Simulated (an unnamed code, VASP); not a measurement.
**One calculation of Be4ZnSe, two programs**

The input INCAR:

```
PREC = Accurate
ENCUT = 600
EDIFF = 1E-7
ISMEAR = 0
SIGMA = 0.2
LREAL = False
LASPH = True
NELM = 120
ALGO = Normal
ISIF = 3
LWAVE = False
LCHARG = False
GGA = PE
IBRION = 2
NSW = 36
EDIFFG = -0.08
GGA_COMPAT = False
NELMIN = 4
```

The input KPOINTS:

```
Automatic mesh
0
Gamma
  4 4 4
```

POSCAR

```
Be4ZnSe
1.0
    4.2524793000      0.0000000000      0.0000000000
   -2.1262396500      3.6827551100      0.0000000000
    0.0000000000      0.0000000000      4.4368331800
Be Zn Se
4 1 1
Direct
    0.6666666700      0.3333333300      0.0000000000
    0.0000000000      0.0000000000      0.0000000000
    0.3333333300      0.6666666700      0.5000000000
    0.3333333300      0.6666666700      0.0000000000
    0.0000000000      0.0000000000      0.5000000000
    0.6666666700      0.3333333300      0.5000000000
```

Input for the unnamed code:

```yaml
crystal:
  lattice:
    - [4.2524793, 0.0, 0.0]
    - [-2.12623965, 3.68275511, 0.0]
    - [0.0, 0.0, 4.43683318]
  atoms:
    - { symbol: Be, position: [0.66666667, 0.33333333, 0.0] }
    - { symbol: Be, position: [0.0, 0.0, 0.0] }
    - { symbol: Be, position: [0.33333333, 0.66666667, 0.5] }
    - { symbol: Be, position: [0.33333333, 0.66666667, 0.0] }
    - { symbol: Zn, position: [0.0, 0.0, 0.5] }
    - { symbol: Se, position: [0.66666667, 0.33333333, 0.5] }
basis:
  ecutwfc: 420
kpoints:
  mp_grid: { grid: [4, 4, 4] }
hamiltonian:
  xc: pbe
scf:
  occupations: { method: gaussian, width: 0.2 }
  lower_state_search: "off"
output:
  forces: true
  stress: true
  eigenvalues: true
relax:
  adjacent_minimum: "off"
  f_tol: 0.08
  max_steps: 16
  cell: { stress_tol: 0.8 }
```

Alike in both runs: task relaxation of cell and atoms; functional PBE; k mesh 4 × 4 × 4; occupations gaussian, width 0.2 eV; no spin polarisation.

|  | VASP | unnamed code |
| --- | --- | --- |
| version | VASP 6.6.1 | unnamed code |
| potentials or method | VASP PAW PBE potentials, release 64 (Be, Zn, Se), cutoff 600 eV | scalar-relativistic, plane waves, PAW |
| valence electrons in the cell | 26 | 36 |

|  | VASP | unnamed code | unnamed code less VASP |
| --- | --- | --- | --- |
| gap on the k mesh at the Fermi level, each at its own relaxed structure (eV) | none | none | - |
| relaxed volume (Å³/atom) | 13.85 | 13.78 | -0.072 |
| relaxed length of the cell vector where the two differ most in proportion (Å) | 5.534 | 5.512 | -0.0220 |

A gap of «none» marks a metal or a gap that the smearing closes. VASP's potentials hold 26 valence electrons a cell and the unnamed code's 36, so a difference there can come from the potentials and not from the codes.

The k mesh is coarse, so the values compare programs but aren't converged. Noted on VASP's run: the volume moved by over 15 %.

Time and hardware:

|  | unnamed code | VASP |
| --- | --- | --- |
| wall time | 53 s | not given |
| run on | 1 thread | 1 core |
| processor | Intel Xeon at 2.5 GHz (Skylake/Cascade Lake) | Intel Xeon 6975P-C (Granite Rapids) |
| launch command | `dft run input.yaml --threads 1 --pin off --max-ram 2560MiB --backend cpu --events-out ev --progress --plain --runs-dir out` | `mpirun -np 1 vasp_std > vasp.out` |

Each time is that of a single run on a host shared with other jobs, which can slow it. The unnamed code's time covers its whole relaxation, of 10 steps. The unnamed code was a development build.
